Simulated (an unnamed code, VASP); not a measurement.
# GaSb: VASP beside the unnamed code

The input INCAR:

```
SYSTEM = GaSb
PREC = Accurate
ENCUT = 500
EDIFF = 1E-6
ISMEAR = 0
SIGMA = 0.01
LREAL = .FALSE.
LASPH = .TRUE.
NELM = 120
ALGO = Normal
ISIF = 2
LWAVE = .FALSE.
LCHARG = .FALSE.
GGA = PE
NBANDS = 16
GGA_COMPAT = .FALSE.
```

File KPOINTS:

```
regular mesh
0
G
  12 12 12
  0 0 0
```

The input POSCAR:

```
GaSb
1.0
   -0.0295649017      3.1082830615      3.1082830615
    3.1082830615     -0.0295649017      3.1082830615
    3.1082830615      3.1082830615     -0.0295649017
Ga Sb
1 1
Direct
   -0.0006433840     -0.0006433840     -0.0006433840
    0.2506433840      0.2506433840      0.2506433840
```

Input for the unnamed code:

```yaml
crystal:
  lattice:
    - [-0.0295649017, 3.1082830615, 3.1082830615]
    - [3.1082830615, -0.0295649017, 3.1082830615]
    - [3.1082830615, 3.1082830615, -0.0295649017]
  atoms:
    - { symbol: Ga, position: [-0.000643384, -0.000643384, -0.000643384] }
    - { symbol: Sb, position: [0.250643384, 0.250643384, 0.250643384] }
basis:
  ecutwfc: 420
kpoints:
  mp_grid: { grid: [12, 12, 12] }
  band_path:
    path:
      - [0.0, 0.0, 0.0]
      - [0.0, 0.0, 0.0]
      - [0.0, 0.0, 0.0]
      - [0.0, 0.0, 0.0]
      - [0.0, 0.0, 0.0]
      - [0.0, 0.0, 0.0]
      - [0.0, 0.0, 0.0]
      - [0.0, 0.0, 0.0]
      - [0.0, 0.0, 0.0]
      - [0.0, 0.0, 0.0]
      - [0.0, 0.0, 0.0]
      - [0.0, 0.0, 0.0]
      - [0.0, 0.0, 0.0]
      - [0.0, 0.0, 0.0]
      - [0.0, 0.0, 0.0]
      - [0.0, 0.0, 0.0]
      - [0.0, 0.0, 0.0]
      - [0.0, 0.0, 0.0]
      - [0.0, 0.0, 0.0]
      - [0.0, 0.0, 0.0]
      - [0.0, 0.0, 0.0]
      - [0.0, 0.0, 0.0]
      - [0.0, 0.0, 0.0]
      - [0.0, 0.0, 0.0]
      - [0.0, 0.0, 0.0]
      - [0.0, 0.0, 0.0]
      - [0.3, 0.3, 0.0]
      - [0.3166666667, 0.3166666667, 0.0]
      - [0.3333333333, 0.3333333333, 0.0]
      - [0.35, 0.35, 0.0]
      - [0.3666666667, 0.3666666667, 0.0]
      - [0.3833333333, 0.3833333333, 0.0]
      - [0.4, 0.4, 0.0]
      - [0.4166666667, 0.4166666667, 0.0]
      - [0.4333333333, 0.4333333333, 0.0]
      - [0.45, 0.45, 0.0]
      - [0.4666666667, 0.4666666667, 0.0]
      - [0.4833333333, 0.4833333333, 0.0]
      - [0.5, 0.5, 0.0]
      - [0.0, 0.3, 0.3]
      - [0.0, 0.3166666667, 0.3166666667]
      - [0.0, 0.3333333333, 0.3333333333]
      - [0.0, 0.35, 0.35]
      - [0.0, 0.3666666667, 0.3666666667]
      - [0.0, 0.3833333333, 0.3833333333]
      - [0.0, 0.4, 0.4]
      - [0.0, 0.4166666667, 0.4166666667]
      - [0.0, 0.4333333333, 0.4333333333]
      - [0.0, 0.45, 0.45]
      - [0.0, 0.4666666667, 0.4666666667]
      - [0.0, 0.4833333333, 0.4833333333]
      - [0.0, 0.5, 0.5]
      - [0.5, 0.5, 0.5]
      - [0.5, 0.5, 0.5]
      - [0.5, 0.5, 0.5]
      - [0.5, 0.5, 0.5]
      - [0.5, 0.5, 0.5]
      - [0.5, 0.5, 0.5]
      - [0.5, 0.5, 0.5]
      - [0.5, 0.5, 0.5]
      - [0.5, 0.5, 0.5]
      - [0.5, 0.5, 0.5]
      - [0.5, 0.5, 0.5]
      - [0.5, 0.5, 0.5]
      - [0.5, 0.5, 0.5]
      - [0.0, 0.0, 0.5]
      - [0.0, 0.0, 0.5]
      - [0.0, 0.0, 0.5]
      - [0.0, 0.0, 0.5]
      - [0.0, 0.0, 0.5]
      - [0.0, 0.0, 0.5]
      - [0.0, 0.0, 0.5]
      - [0.0, 0.0, 0.5]
      - [0.0, 0.0, 0.5]
      - [0.0, 0.0, 0.5]
      - [0.0, 0.0, 0.5]
      - [0.0, 0.0, 0.5]
      - [0.0, 0.0, 0.5]
    npoints: 1
hamiltonian:
  xc: pbe
  pseudopotentials: { kind: paw }
scf:
  occupations: { method: gaussian, width: 0.01 }
  n_extra_bands: 5
output:
  eigenvalues: true
```

Alike in both runs: task single point; functional PBE; k mesh 12 × 12 × 12; occupations gaussian, width 0.01 eV; no spin polarisation.

|  | VASP | unnamed code |
| --- | --- | --- |
| version | VASP 6.6.1 | unnamed code |
| potentials or method | VASP PAW PBE potentials, release 64 (Ga_d, Sb) | scalar-relativistic, plane waves, PAW |
| plane-wave cutoff (eV) | 500 | 420 |
| valence electrons in the cell | 18 | 28 |

|  | VASP | unnamed code | unnamed code less VASP |
| --- | --- | --- | --- |
| gap on the k mesh at the Fermi level (eV) | 0.10 | 0.10 | 0.000 |
| least direct gap on the mesh (eV) | 0.10 | 0.10 | 0.000 |

VASP's potentials hold 18 valence electrons a cell and the unnamed code's 28, so a difference there can come from the potentials and not from the codes.

Neither program's run includes spin-orbit coupling.

Cost of the runs:

|  | VASP | unnamed code |
| --- | --- | --- |
| wall time | not given | 4 s |
| run on | 1 core | 4 threads |
| processor | Intel Xeon 8259CL | Intel Xeon Platinum 8559C (Emerald Rapids) |
| launch command | `mpirun -np 1 vasp_std > vasp.out` | `dft run input.yaml --threads 4 --pin off --max-ram 8192MiB --backend cpu --events-out ev --progress --plain --runs-dir out` |

Each run was timed once on a shared host, so it is rough. A run may also have computed things that aren't shown. The unnamed code was a development build. These times show the scale of the cost.
